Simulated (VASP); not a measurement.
Input of a VASP 6.6.1 run:

Contents of INCAR:

```
PREC = Accurate ; ENCUT = 500
EDIFF = 1E-7 ; ISMEAR = 0
SIGMA = 0.1 ; LREAL = F
LASPH = T ; NELM = 200
ALGO = Normal ; ISIF = 3
LWAVE = F ; LCHARG = F
GGA = PE ; IBRION = 2
NSW = 90 ; EDIFFG = -0.04
GGA_COMPAT = F ; NELMIN = 4
LMAXMIX = 6
```

The input KPOINTS:

```
regular mesh
0
Gamma
  4 4 4
```

Contents of POSCAR:

```
Nd4S
1.0
   -3.2054790200      3.2054790200      3.2054790200
    3.2054790200     -3.2054790200      3.2054790200
    3.2054790200      3.2054790200     -3.2054790200
Nd S
4 1
Direct
    0.5000000000      0.5000000000      0.5000000000
    0.5000000000      0.0000000000      0.0000000000
    0.0000000000      0.0000000000      0.5000000000
    0.0000000000      0.5000000000      0.0000000000
    0.0000000000      0.0000000000      0.0000000000
```

Potentials or basis: VASP PAW PBE potentials, release 64 (Nd_3, S), 4f in core.

The run is started by

```console
$ cat potpaw_PBE.64/Nd_3/POTCAR potpaw_PBE.64/S/POTCAR > POTCAR
$ mpirun -np 1 vasp_std > vasp.out
```

**Question.** Estimate the band gap on the k mesh.

**Answer.** Zero (bands 25 and 26 overlap by 0.83 eV).

**Question.** Estimate the relaxed cell.

**Answer.** a = 5.889 Å, b = 5.889 Å, c = 5.889 Å, α = 109.47°, β = 109.47°, γ = 109.47°.

**Question.** Estimate the relaxed volume.

**Answer.** 31.45 Å³/atom.

Final structure:
```yaml
crystal:
  lattice:
    - [-3.40015, 3.40015, 3.40015]
    - [3.40015, -3.40015, 3.40015]
    - [3.40015, 3.40015, -3.40015]
  atoms:
    - { symbol: Nd, position: [0.50000, 0.50000, 0.50000] }
    - { symbol: Nd, position: [0.50000, 0.00000, 0.00000] }
    - { symbol: Nd, position: [0.00000, 0.00000, 0.50000] }
    - { symbol: Nd, position: [0.00000, 0.50000, 0.00000] }
    - { symbol: S, position: [0.00000, 0.00000, 0.00000] }
```

Caveat: the volume moved by over 15 % at a fixed basis, so the end points are rough; spin-orbit coupling is left out, which moves the levels of the heavy elements; the 4f electrons are frozen in the core, so they carry no moment and show no levels; the run has no spin polarisation. With open d or f shells a metallic result of PBE can be an artefact of self-interaction; +U or a hybrid may open a gap.

Time and hardware: the PBE cell relaxation behind this (5 atoms in its input) took 75 s (wall time) on one MPI rank of Intel Xeon 6975P-C (Granite Rapids). The host was shared, so the time is rough.
